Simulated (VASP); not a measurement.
Write the native input for VASP 6.6.1 that does the following.

```yaml
Task: single point
Functional: PBEsol
Potentials_or_basis: VASP PAW PBE potentials, release 64 (C, O)
Cutoff: 520 eV
k_mesh: 4 × 4 × 2
Occupations: gaussian, width 0.05 eV
Spin: no spin polarisation
Dipole_correction: no
Further_INCAR_settings: LREAL = Auto; ALGO = Normal; EDIFF = 1e-06; NBANDS = 54
```

The structure of CO lies in POSCAR:

```
CO
1.0
    0.0000000000     -5.9526445718      0.0000000000
    0.0000000000      0.0000000000     -5.9526445718
   11.9052891436     -2.4804669931      2.4804669931
C O
8 8
Direct
   -0.0093707350      0.0800733708      0.1073243410
   -0.2177207350      0.2884233708      0.6073243410
    0.5926707350      0.9073292650      0.8926756590
    0.8010207350      0.6989792650      0.3926756590
    0.1074016292      1.3218957350      0.8573243410
    0.3157516292      1.1135457350      0.3573243410
    0.2675483708      0.7324516292      0.6426756590
    0.4758983708      0.5241016292      0.1426756590
    0.6495261978      1.2014502540      0.6622558870
    0.8578761978      0.9931002540      0.1622558870
   -0.2745761978      0.7745761978      0.8377441130
   -0.0662261978      0.5662261978      0.3377441130
    0.1943747460      0.4546488022      0.9122558870
    0.4027247460      0.2462988022      0.4122558870
    0.3889252540      0.6110747460      0.0877441130
    0.1805752540      0.8194247460      0.5877441130
```

This cell differs from its parent crystal: the part above a cut slid along it.

These files were run (other wordings do the same):

INCAR

```
SYSTEM = CO
ALGO = Normal ; EDIFF = 1E-6
ENCUT = 520 ; GGA = PS
ISIF = 2 ; ISMEAR = 0
LASPH = .TRUE. ; LCHARG = .FALSE.
LREAL = Auto ; LWAVE = .FALSE.
NBANDS = 54 ; NELM = 60
PREC = Accurate ; SIGMA = 0.05
```

KPOINTS

```
k-points
0
G
  4 4 2
  0 0 0
```

Potentials or basis: VASP PAW PBE potentials, release 64 (C, O).

Run with:

```sh
$ cat potpaw_PBE.64/C/POTCAR potpaw_PBE.64/O/POTCAR > POTCAR
$ mpirun -np 1 vasp_std > vasp.out
```

Results of the run:

```
Pressure               : 1.2 GPa
Largest force          : 1.093 eV/Å
Band gap on the k mesh : 6.09 eV
```

Caveat: the cell differs from its parent crystal (the part above a cut slid along it); this functional lacks dispersion, which holds the molecules together, so the pressure and a relaxed volume are unreliable; the PAW data sets were made with another functional, which shifts forces and pressure a little.

It took 18 min on 1 thread of Intel Xeon 8259CL, with other jobs on the host, peak memory 0.63 GiB.
